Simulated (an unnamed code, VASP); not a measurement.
# SiC16: VASP beside the unnamed code

File INCAR:

```
PREC = Accurate ; ENCUT = 520
EDIFF = 1E-7 ; ISMEAR = 0
SIGMA = 0.05 ; LREAL = Auto
LASPH = True ; NELM = 150
ALGO = Fast ; ISIF = 2
LWAVE = False ; LCHARG = True
ISPIN = 2 ; MAGMOM = 0 0 0 0 0 0 0 0 0 0 0 0 0 0 0 0 2
LORBIT = 11 ; LDIPOL = True
IDIPOL = 3 ; DIPOL = 0.5 0.5 0.310
GGA = PE ; IVDW = 12
LVHAR = True ; LVACPOTAV = True
NBANDS = 52 ; KPAR = 4
```

File KPOINTS:

```
regular mesh
0
Gamma
  6 6 1
```

File POSCAR:

```
SiC16
1.0
    4.9298676323      0.0000000000      0.0000000000
    0.0000000000      4.4224271195      0.0000000000
    0.0000000000      0.0000000000     22.6937497910
C Si
16 1
Direct
    0.2500000000      0.4155274488      0.1762599851
    0.7500000000      0.4155274488      0.1762599851
    0.0000000000      0.5195584910      0.2001803947
    0.5000000000      0.5195584910      0.2001803947
    0.0000000000      0.7272227621      0.2480852155
    0.5000000000      0.7272227621      0.2480852155
    0.2500000000      0.8312538043      0.2720056251
    0.7500000000      0.8312538043      0.2720056251
    0.2500000000      0.0442051686      0.3198734326
    0.7500000000      0.0442051686      0.3198734326
    0.0000000000      0.1500808487      0.3425973485
    0.5000000000      0.1500808487      0.3425973485
    0.0000000000      0.3779776253      0.3900566375
    0.5000000000      0.3779776253      0.3900566375
    0.2500000000      0.4764186278      0.4095290499
    0.7500000000      0.4764186278      0.4095290499
    0.3333333333      1.1430852945      0.5593500373
```

Input for the unnamed code:

```yaml
crystal:
  lattice:
    - [4.9298676323, 0.0, 0.0]
    - [0.0, 4.4224271195, 0.0]
    - [0.0, 0.0, 22.693749791]
  atoms:
    - { symbol: C, position: [0.25, 0.4155274488, 0.1762599851] }
    - { symbol: C, position: [0.75, 0.4155274488, 0.1762599851] }
    - { symbol: C, position: [0.0, 0.519558491, 0.2001803947] }
    - { symbol: C, position: [0.5, 0.519558491, 0.2001803947] }
    - { symbol: C, position: [0.0, 0.7272227621, 0.2480852155] }
    - { symbol: C, position: [0.5, 0.7272227621, 0.2480852155] }
    - { symbol: C, position: [0.25, 0.8312538043, 0.2720056251] }
    - { symbol: C, position: [0.75, 0.8312538043, 0.2720056251] }
    - { symbol: C, position: [0.25, 0.0442051686, 0.3198734326] }
    - { symbol: C, position: [0.75, 0.0442051686, 0.3198734326] }
    - { symbol: C, position: [0.0, 0.1500808487, 0.3425973485] }
    - { symbol: C, position: [0.5, 0.1500808487, 0.3425973485] }
    - { symbol: C, position: [0.0, 0.3779776253, 0.3900566375] }
    - { symbol: C, position: [0.5, 0.3779776253, 0.3900566375] }
    - { symbol: C, position: [0.25, 0.4764186278, 0.4095290499] }
    - { symbol: C, position: [0.75, 0.4764186278, 0.4095290499] }
    - { symbol: Si, position: [0.3333333333, 1.1430852945, 0.5593500373], spin: 2.0 }
basis:
  ecutwfc: 420
kpoints:
  mp_grid: { grid: [6, 6, 1] }
hamiltonian:
  xc: pbe
  pseudopotentials: { kind: paw, paw: { folder: soft_1 } }
  dispersion: d3bj
scf:
  occupations: { method: gaussian, width: 0.05 }
output:
  forces: true
  eigenvalues: true
  populations: true
magnetization:
  spin_polarized: true
efield:
  axis: 3
  dipole_correction: true
  ramp_width: 0.04
```

Alike in both runs: task single point; functional PBE; dispersion D3(BJ); k mesh 6 × 6 × 1; occupations gaussian, width 0.05 eV; collinear spin.

|  | VASP | unnamed code |
| --- | --- | --- |
| version | VASP 6.6.1 | unnamed code |
| potentials or method | VASP PAW PBE potentials, release 64 (C, Si) | scalar-relativistic, plane waves, PAW |
| plane-wave cutoff (eV) | 520 | 420 |
| valence electrons in the cell | 68 | 68 |

|  | VASP | unnamed code | unnamed code less VASP |
| --- | --- | --- | --- |
| gap on the k mesh at the Fermi level (eV) | none | none | - |
| rms of the force components (eV/Å) | 0.788 | 0.890 | +0.1025 |
| net moment per atom (μB) | 0.09 | 0.12 | +0.028 |
| size of the moment on the site where the two differ most (μB) | 0.51 | 1.29 | +0.781 |
| work function, face that differs most (eV) | 6.26 | 5.16 | -1.100 |

Site moments also hang on the region over which each program counts them. Atom by atom the forces differ by 0.147 eV/Å (rms over components). A gap of «none» marks a metal or a gap that the smearing closes.

Time and hardware:

- unnamed code: 38 s of wall time on 2 threads of an AMD EPYC 9R45 (Zen 5), started by `dft run input.yaml --threads 2 --pin off --max-ram 6144MiB --backend cpu --events-out ev --progress --plain --runs-dir out`.

Each time is that of a single run on a shared host, so it is rough. A time includes anything else that the run computed. The unnamed code was a development build.
